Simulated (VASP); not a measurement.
Write the native input for VASP 6.6.1 that does the following.

| Quantity | Value |
| --- | --- |
| Task | single point |
| Functional | PBE |
| Potentials or basis | VASP PAW PBE potentials, release 64 (Ni, O) |
| Cutoff | 520 eV |
| k mesh | 4 × 4 × 4 |
| Occupations | gaussian, width 0.1 eV |
| Spin | collinear spin, ferromagnetic start |
| Starting moments | [2.0, 0.0, 0.0] μB |
| Dipole correction | no |
| Further INCAR settings | ALGO = Normal; EDIFF = 1e-06; NBANDS = 22 |

The structure of NiO2 lies in POSCAR:

```
NiO2
1.0
    3.8133694700      0.0000000000      0.0000000000
    0.0000000000      3.8133694700      0.0000000000
    0.0000000000      0.0000000000      3.8133694700
Ni O
1 2
Direct
    0.0000000000      0.0000000000      0.0000000000
    0.5000000000      0.0000000000      0.0000000000
    0.0000000000      0.5000000000      0.0000000000
```

The input as run:

INCAR

```
PREC     = Accurate       # precision mode
ENCUT    = 520            # plane-wave cutoff, eV
EDIFF    = 1E-6           # SCF threshold, eV
ISMEAR   = 0              # smearing method
SIGMA    = 0.1            # smearing width, eV
LREAL    = F              # projectors in reciprocal space
LASPH    = T              # aspherical terms in the spheres
NELM     = 150            # most SCF steps
ALGO     = Normal         # electronic algorithm
ISIF     = 2              # what is computed and relaxed
LWAVE    = F              # write WAVECAR
LCHARG   = T              # write CHGCAR
ISPIN    = 2              # spin polarisation
MAGMOM   = 2 0 0          # initial moments
LORBIT   = 11             # projections on sites
LMAXMIX  = 4              # l up to which the mixer works
GGA      = PE             # functional
LELF     = T              # ELF
LVHAR    = T            
NBANDS   = 22             # bands
```

KPOINTS

```
regular mesh
0
Gamma
  4 4 4
```

Potentials or basis: VASP PAW PBE potentials, release 64 (Ni, O).

Launch:

```bash
$ cat potpaw_PBE.64/Ni/POTCAR potpaw_PBE.64/O/POTCAR > POTCAR
$ mpirun -np 1 vasp_std > vasp.out
```

Results of the run:

- Pressure: -12.6 GPa
- Net moment: 2.87 μB per cell
- Site moments: Ni +1.17; O +0.70 μB
- Valence electrons inside the program's atomic spheres: Ni 8.97; O 4.80

Caveat: the k points lie up to 0.41 Å⁻¹ apart; a cell with one magnetic atom can't hold antiferromagnetic order, which such compounds often take.

Run time: 34 s on 1 thread of Intel(R) Xeon(R) Platinum 8488C (Sapphire Rapids) (shared host), peak memory 0.19 GiB.
